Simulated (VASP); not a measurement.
MoSe2, 12 atoms in the cell. The typed cell holds 12 atoms: a = 3.178 Å, b = 3.178 Å, c = 23.970 Å, α = 90.00°, β = 90.00°, γ = 120.00°. 

| Item | Value |
| --- | --- |
| Program | VASP 6.6.1 |
| Task | single point |
| Functional | PBEsol |
| Potentials or basis | VASP PAW PBE potentials, release 64 (Mo_sv, Se) |
| Cutoff | 500 eV |
| k mesh | 7 × 7 × 1 |
| Occupations | fermi-dirac, width 0.05 eV |
| Spin | no spin polarisation |
| Dipole correction | no |
| Further INCAR settings | ALGO = Normal; EDIFF = 1e-06; NBANDS = 64 |

Potentials or basis: VASP PAW PBE potentials, release 64 (Mo_sv, Se).

Run with:

```console
$ cat potpaw_PBE.64/Mo_sv/POTCAR potpaw_PBE.64/Se/POTCAR > POTCAR
$ mpirun -np 1 vasp_std > vasp.out
```

Hardware: 1 thread of Intel Xeon 6975P-C, with other jobs on the host.

Problem. Estimate the wall time of this run.

Solution. Run time: 2.5 min on 1 thread of Intel Xeon 6975P-C, on a shared host, peak memory 0.34 GiB. Counts: scf iterations 15, k points 8.
